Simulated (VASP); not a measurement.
# BaZrO3 (Pm-3m) in VASP: single point with LDA

Aim: the single point of BaZrO3 with LDA.

Program: VASP 6.6.1. These are calculated values, not measurements. Logs are shortened: lines on timing, memory, paths and dates and some standing lists are left out, and cuts for length are marked.

## (1) The cell of the first run

Symmetry: Pm-3m, No. 221, cubic system. The conventional cell has a = 4.147 Å, b = 4.147 Å, c = 4.147 Å, α = 90.00°, β = 90.00°, γ = 90.00°. Ba (site symmetry m-3m) has 12 O at 2.93 Å and 8 Zr at 3.59 Å within 3.9 Å. Zr (site symmetry m-3m) has 6 O at 2.07 Å within 2.7 Å. O (site symmetry 4/mmm) has 2 Zr at 2.07 Å within 2.7 Å.

## (2) Single point, LDA

INCAR

```
SYSTEM = BaZrO3
ALGO = Normal
EDIFF = 1E-6
ENCUT = 600
GGA = CA
GGA_COMPAT = .False.
ISIF = 2
ISMEAR = 0
LASPH = .True.
LCHARG = .False.
LREAL = .False.
LWAVE = .False.
NBANDS = 28
NELM = 120
PREC = Accurate
SIGMA = 0.01
```

KPOINTS

```
k-points
0
Gamma
  8 8 8
  0 0 0
```

POSCAR

```
BaZrO3
1.0
    4.1473625747      0.0000000000      0.0000000000
    0.0000000000      4.1473625747      0.0000000000
    0.0000000000      0.0000000000      4.1473625747
Ba Zr O
1 1 3
Direct
    0.0000000000      0.0000000000      0.0000000000
    0.5000000000      0.5000000000      0.5000000000
    0.0000000000      0.5000000000      0.5000000000
    0.5000000000      0.0000000000      0.5000000000
    0.5000000000      0.5000000000      0.0000000000
```

Potentials or basis: VASP PAW LDA potentials, release 64 (Ba_sv, Zr_sv, O).

Run with:

```
$ cat potpaw_LDA.64/Ba_sv/POTCAR potpaw_LDA.64/Zr_sv/POTCAR potpaw_LDA.64/O/POTCAR > POTCAR
$ mpirun -np 1 vasp_std > vasp.out
```

OUTCAR:

```text
SYSTEM = BaZrO3
   EDIFF = 1E-6
   ENCUT = 600
   GGA = CA
   ISIF = 2
   ISMEAR = 0
   LASPH = .True.
   LREAL = .False.
   NELM = 120
   PREC = Accurate

 ion  position               nearest neighbor table
   1  0.000  0.000  0.000-   3 2.93   4 2.93   5 2.93   3 2.93   4 2.93   3 2.93   5 2.93   3 2.93
                             4 2.93   5 2.93   4 2.93   5 2.93   2 3.59   2 3.59   2 3.59   2 3.59
   2  0.500  0.500  0.500-   3 2.07   4 2.07   5 2.07   5 2.07   4 2.07   3 2.07   1 3.59   1 3.59
                             1 3.59   1 3.59   1 3.59   1 3.59   1 3.59   1 3.59
   3  0.000  0.500  0.500-   2 2.07   2 2.07   1 2.93   1 2.93   1 2.93   1 2.93
   4  0.500  0.000  0.500-   2 2.07   2 2.07   1 2.93   1 2.93   1 2.93   1 2.93
   5  0.500  0.500  0.000-   2 2.07   2 2.07   1 2.93   1 2.93   1 2.93   1 2.93

  LATTYP: Found a simple cubic cell.
 ALAT       =     4.1473625747

  Lattice vectors:

 A1 = (   4.1473625747,   0.0000000000,   0.0000000000)
 A2 = (   0.0000000000,   4.1473625747,   0.0000000000)
 A3 = (   0.0000000000,   0.0000000000,   4.1473625747)

Analysis of symmetry for initial positions (statically):
=====================================================================
 Subroutine PRICEL returns:
 Original cell was already a primitive cell.

 Routine SETGRP: Setting up the symmetry group for a
 simple cubic supercell.

 Subroutine GETGRP returns: Found 48 space group operations
 (whereof 48 operations were pure point group operations)
 out of a pool of 48 trial point group operations.

The static configuration has the point symmetry O_h .

Analysis of symmetry for dynamics (positions and initial velocities):
=====================================================================
 Subroutine PRICEL returns:
 Original cell was already a primitive cell.

 Routine SETGRP: Setting up the symmetry group for a
 simple cubic supercell.

 Subroutine GETGRP returns: Found 48 space group operations
 (whereof 48 operations were pure point group operations)
 out of a pool of 48 trial point group operations.

The dynamic configuration has the point symmetry O_h .

 Subroutine INISYM returns: Found 48 space group operations
 (whereof 48 operations are pure point group operations),
 and found     1 'primitive' translations

----------------------------------------------------------------------------------------

                                     Primitive cell

  volume of cell :      71.3372

  direct lattice vectors                    reciprocal lattice vectors
     4.147362575  0.000000000  0.000000000     0.241117091  0.000000000  0.000000000
     0.000000000  4.147362575  0.000000000     0.000000000  0.241117091  0.000000000
     0.000000000  0.000000000  4.147362575     0.000000000  0.000000000  0.241117091

  length of vectors
     4.147362575  4.147362575  4.147362575     0.241117091  0.241117091  0.241117091

  position of ions in fractional coordinates (direct lattice)
     0.000000000  0.000000000  0.000000000
     0.500000000  0.500000000  0.500000000
     0.000000000  0.500000000  0.500000000
     0.500000000  0.000000000  0.500000000
     0.500000000  0.500000000  0.000000000

  ion indices of the primitive-cell ions
   primitive index   ion index
                 1           1
                 2           2
                 3           3
                 4           4
                 5           5

----------------------------------------------------------------------------------------

 KPOINTS: k-points

Automatic generation of k-mesh.
 Grid dimensions read from file:
 generate k-points for:    8    8    8

 Generating k-lattice:

  Cartesian coordinates                     Fractional coordinates (reciprocal lattice)
     0.030139636  0.000000000  0.000000000     0.125000000  0.000000000  0.000000000
     0.000000000  0.030139636  0.000000000     0.000000000  0.125000000  0.000000000
     0.000000000  0.000000000  0.030139636     0.000000000  0.000000000  0.125000000

  Length of vectors
     0.030139636  0.030139636  0.030139636

  Shift w.r.t. Gamma in fractional coordinates (k-lattice)
     0.000000000  0.000000000  0.000000000

 Subroutine IBZKPT returns following result:
 ===========================================

 Found     35 irreducible k-points:

 Following reciprocal coordinates:
            Coordinates               Weight
  0.000000  0.000000  0.000000      1.000000
  0.125000  0.000000  0.000000      6.000000
  0.250000  0.000000  0.000000      6.000000
  0.375000  0.000000  0.000000      6.000000
  0.500000  0.000000  0.000000      3.000000
  0.125000  0.125000  0.000000     12.000000
[... 16 lines left out ...]
  0.375000  0.375000  0.125000     24.000000
  0.500000  0.375000  0.125000     24.000000
 [... further k-points ...]
   k-points           NKPTS =     35   k-points in BZ     NKDIM =     35   number of bands    NBANDS=     28
   number of dos      NEDOS =    301   number of ions     NIONS =      5
   total plane-waves  NPLWV =  46656
   dimension x,y,z NGX =    36 NGY =   36 NGZ =   36
   dimension x,y,z NGXF=    72 NGYF=   72 NGZF=   72
   ions per type =               1   1   3
   NGX,Y,Z   is equivalent  to a cutoff of  14.43, 14.43, 14.43 a.u.
   NGXF,Y,Z  is equivalent  to a cutoff of  28.86, 28.86, 28.86 a.u.
 SYSTEM =  BaZrO3
   PREC   = accura    normal or accurate (medium, high low for compatibility)
   ISTART =      0    job   : 0-new  1-cont  2-samecut
   ICHARG =      2    charge: 1-file 2-atom 10-const
   ISPIN  =      1    spin polarized calculation?
   LNONCOLLINEAR =      F non collinear calculations
   LSORBIT =      F    spin-orbit coupling
   LASPH  =      T    aspherical Exc in radial PAW
   ENCUT  =  600.0 eV  44.10 Ry    6.64 a.u.   8.28  8.28  8.28*2*pi/ulx,y,z
   NELM   =    120;   NELMIN=  2; NELMDL= -5     # of ELM steps
   EDIFF  = 0.1E-05   stopping-criterion for ELM
   LREAL  =      F    real-space projection
   EDIFFG = 0.1E-04   stopping-criterion for IOM
   NSW    =      0    number of steps for IOM
   IBRION =     -1    ionic relax: 0-MD 1-quasi-New 2-CG
   NFREE  =      0    steps in history (QN), initial steepest desc. (CG)
   ISIF   =      2    stress and relaxation
   ISYM   =      2    0-nonsym 1-usesym 2-fastsym
   POTIM  = 0.5000    time-step for ionic-motion
   TEBEG  =    0.0;   TEEND  =   0.0 temperature during run
   PSTRESS=    0.0 pullay stress
   NELECT =      40.0000    total number of electrons
   NUPDOWN=      -1.0000    fix difference up-down
   EMIN   =  10.00;   EMAX   =-10.00  energy-range for DOS
   EFERMI =   0.00;   METHOD = LEGACY
   ISMEAR =     0;   SIGMA  =   0.01  broadening in eV -4-tet -1-fermi 0-gaus
   EFERMI_NEDOS =   21; number of points for ismear=-14 and -15
   IALGO  =     38    algorithm
   IMIX   =      4    mixing-type and parameters
     AMIX     =   0.40;   BMIX     =  1.00
     AMIX_MAG =   1.60;   BMIX_MAG =  1.00
  volume/ion in A,a.u.               =      14.27        96.28
  Fermi-wavevector in a.u.,A,eV,Ry     =   1.349966  2.551066 24.795368  1.822408
  Thomas-Fermi vector in A             =   2.477509
   LORBIT       =      0    0 simple, 1 ext, 2 COOP (PROOUT), +10 PAW based schemes
   GGA     = CA    functional components
   LHFCALC =     F    Hartree Fock is set to
   AEXX    =    0.0000 exact exchange contribution
   IVDW    =     0    specifies the selected vdW correction
   LEPSILON=     F    determine dielectric tensor
   LRPA    =     F    only Hartree local field effects (RPA)
 non-spin polarized calculation
 Gauss-broadening in eV      SIGMA  =   0.01
  energy-cutoff  :      600.00
  volume of cell :       71.34
 maximum number of plane-waves:      2409
 NGX is ok and might be reduce to    36
   NGX = 17   NGY = 17   NGZ = 17

 number of electron      39.9999990 magnetization

 Free energy of the ion-electron system (eV)
  ---------------------------------------------------
  ext. energy  EPLUGINS =         0.00000000
  ---------------------------------------------------
  free energy    TOTEN  =       -45.74537170 eV

  energy without entropy =      -45.74537170  energy(sigma->0) =      -45.74537170

 E-fermi :   3.7650     XC(G=0): -11.3942

 val. band max:        3.7016935780   @ k =   0.5000   0.5000   0.5000
 cond. band min:       6.8354587987   @ k =   0.0000   0.0000   0.0000
 fundamental gap:      3.1337652206
 Fermi energy:         3.7650180450

 k-point     1 :       0.0000    0.0000    0.0000
  band No.  band energies     occupation
      1     -42.7643      2.00000
      2     -21.3407      2.00000
      3     -21.1493      2.00000
      4     -21.1493      2.00000
      5     -21.1493      2.00000
      6     -12.4080      2.00000
[... 20 lines left out ...]
     27      11.5392      0.00000
     28      11.5393      0.00000

 k-point     2 :       0.1250    0.0000    0.0000
  band No.  band energies     occupation
      1     -42.7637      2.00000
      2     -21.3888      2.00000
      3     -21.1480      2.00000
      4     -21.1480      2.00000
      5     -21.1338      2.00000
      6     -12.4099      2.00000
[... 20 lines left out ...]
     27      11.5408      0.00000
     28      12.0515      0.00000

 k-point     3 :       0.2500    0.0000    0.0000
  band No.  band energies     occupation
      1     -42.7623      2.00000
      2     -21.4945      2.00000
      3     -21.1449      2.00000
      4     -21.1449      2.00000
      5     -21.1033      2.00000
      6     -12.4950      2.00000
[... 20 lines left out ...]
     27      11.5426      0.00000
     28      11.7330      0.00000

 k-point     4 :       0.3750    0.0000    0.0000
  band No.  band energies     occupation
      1     -42.7608      2.00000
      2     -21.5924      2.00000
      3     -21.1418      2.00000
      4     -21.1418      2.00000
      5     -21.0763      2.00000
      6     -12.5991      2.00000
[... 578 lines left out ...]
     27      12.1273      0.00000
     28      12.3587      0.00000

 k-point    23 :       0.3750    0.3750    0.1250
  band No.  band energies     occupation
      1     -42.7567      2.00000
      2     -21.4599      2.00000
      3     -21.3897      2.00000
      4     -21.1864      2.00000
      5     -21.1541      2.00000
      6     -12.1507      2.00000
[... 20 lines left out ...]
     27      12.0263      0.00000
     28      12.8202      0.00000

 k-point    24 :       0.5000    0.3750    0.1250
  band No.  band energies     occupation
      1     -42.7561      2.00000
      2     -21.4676      2.00000
      3     -21.3888      2.00000
      4     -21.1874      2.00000
      5     -21.1780      2.00000
      6     -12.1309      2.00000
[... 20 lines left out ...]
     27      12.3545      0.00000
     28      13.0234      0.00000

 [... further k-points ...]

------------------------ aborting loop because EDIFF is reached ----------------------------------------

  FORCE on cell =-STRESS in cart. coord.  units (eV):
  Direction    XX          YY          ZZ          XY          YZ          ZX
  --------------------------------------------------------------------------------------
  -------------------------------------------------------------------------------------
  Total        0.5995785      0.5995785      0.5995785      0.0000000      0.0000000     -0.0000000
  in kB       13.4660627     13.4660627     13.4660627      0.0000000      0.0000000     -0.0000000
  external PRESSURE =      13.4660627 kB  Pullay stress =       0.0000000 kB

 VOLUME and BASIS-vectors are now :
 -----------------------------------------------------------------------------
  energy-cutoff  :      600.00
  volume of cell :       71.34
      direct lattice vectors                 reciprocal lattice vectors
     4.147362575  0.000000000  0.000000000     0.241117091  0.000000000  0.000000000
     0.000000000  4.147362575  0.000000000     0.000000000  0.241117091  0.000000000
     0.000000000  0.000000000  4.147362575     0.000000000  0.000000000  0.241117091

 POSITION                                       TOTAL-FORCE (eV/Angst)
 -----------------------------------------------------------------------------------
      0.00000      0.00000      0.00000         0.000000      0.000000      0.000000
      2.07368      2.07368      2.07368         0.000000      0.000000      0.000000
      0.00000      2.07368      2.07368         0.000000      0.000000      0.000000
      2.07368      0.00000      2.07368         0.000000      0.000000      0.000000
      2.07368      2.07368      0.00000         0.000000      0.000000      0.000000
 -----------------------------------------------------------------------------------
    total drift:                                0.000000      0.000000      0.000000

  FREE ENERGIE OF THE ION-ELECTRON SYSTEM (eV)
  ---------------------------------------------------
  free  energy   TOTEN  =       -45.7453717018 eV

  energy  without entropy=      -45.7453717018  energy(sigma->0) =      -45.74537170
```

Run time: 90 s. Hardware: 1 thread of Intel Xeon 8481C, shared host; peak memory 0.23 GiB.

Results:

```yaml
Free_energy: -45.7454 eV
Pressure: 1.3 GPa
Band_gap_on_the_k_mesh: 3.13 eV (least direct gap 3.31 eV)
```

Levels at points of the mesh, in eV from the valence-band top:
| k point | band 17 | band 18 | band 19 | band 20 | band 21 | band 22 | band 23 | band 24 |
| --- | --- | --- | --- | --- | --- | --- | --- | --- |
| (0.00, 0.00, 0.00) | -1.05 | -0.18 | -0.18 | -0.18 | 3.13 | 3.13 | 3.13 | 4.55 |
| (0.50, 0.00, 0.00) | -1.81 | -1.81 | -0.40 | -0.40 | 3.62 | 5.86 | 5.86 | 6.45 |
| (0.50, 0.50, 0.00) | -0.93 | -0.93 | -0.70 | -0.08 | 5.83 | 5.83 | 6.57 | 6.66 |
| (0.50, 0.50, 0.50) | -2.57 | 0.00 | 0.00 | 0.00 | 6.04 | 6.04 | 6.04 | 7.25 |

Caveat: spin-orbit coupling is left out, which moves the levels of the heavy elements.
